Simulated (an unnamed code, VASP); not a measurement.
## Two plane-wave programs on BN

```xyz
4
Lattice="2.3060 0.0000 0.0000 -1.1530 2.1550 0.0000 0.0000 0.0000 6.7336" Properties=species:S:1:pos:R:3 pbc="T T T"
B     0.0000    1.3958    1.6834
B     1.1530    0.7591    5.0502
N     0.0000    1.5069    5.0502
N     1.1530    0.6480    1.6834
```

Change from the starting cell: normal strain along x -0.0733, normal strain along z +0.0367.

Alike in both runs: functional LDA; k mesh 12 × 12 × 4; occupations gaussian, width 0.05 eV; no spin polarisation.

The unnamed code relaxed the structure, and its values are those at the end. VASP's run is a single point on that final structure, the one shown.

```csv
,VASP,unnamed code
version,VASP 6.6.1,unnamed code
potentials or method,"VASP PAW LDA potentials, release 64 (B, N), cutoff 520 eV","scalar-relativistic, plane waves, PAW"
valence electrons in the cell,16,16
```

```tsv
	VASP	unnamed code	unnamed code less VASP
gap on the k mesh at the Fermi level (eV)	3.84	3.85	+0.015
least direct gap on the mesh (eV)	4.82	4.83	+0.011
pressure (GPa)	33.2	32.6	-0.63
rms of the force components (eV/Å)	0.005	0.002	-0.0039
```

LDA's correlation is that of Perdew and Zunger in VASP and of Perdew and Wang (1992) in the unnamed code. Both programs put the cell under a high pressure, so it lies far from rest at this level. The unnamed code's warnings: stress scf threshold loose.

Run times:

|  | unnamed code | VASP |
| --- | --- | --- |
| wall time | 9.9 s | not given |
| run on | 1 thread | 1 core |
| processor | Intel Xeon 6975P-C (Granite Rapids) | AMD EPYC 9R45 (Zen 5) |
| launch command | `dft run input.yaml --threads 1 --pin off --max-ram 2048MiB --backend cpu --events-out ev --progress --plain --runs-dir out` | `mpirun -np 1 vasp_std > vasp.out` |

Each time is that of a single run on a shared host, so it is rough. The unnamed code's time covers its whole relaxation, of 6 steps. The unnamed code was a development build. These times show the scale of the cost.
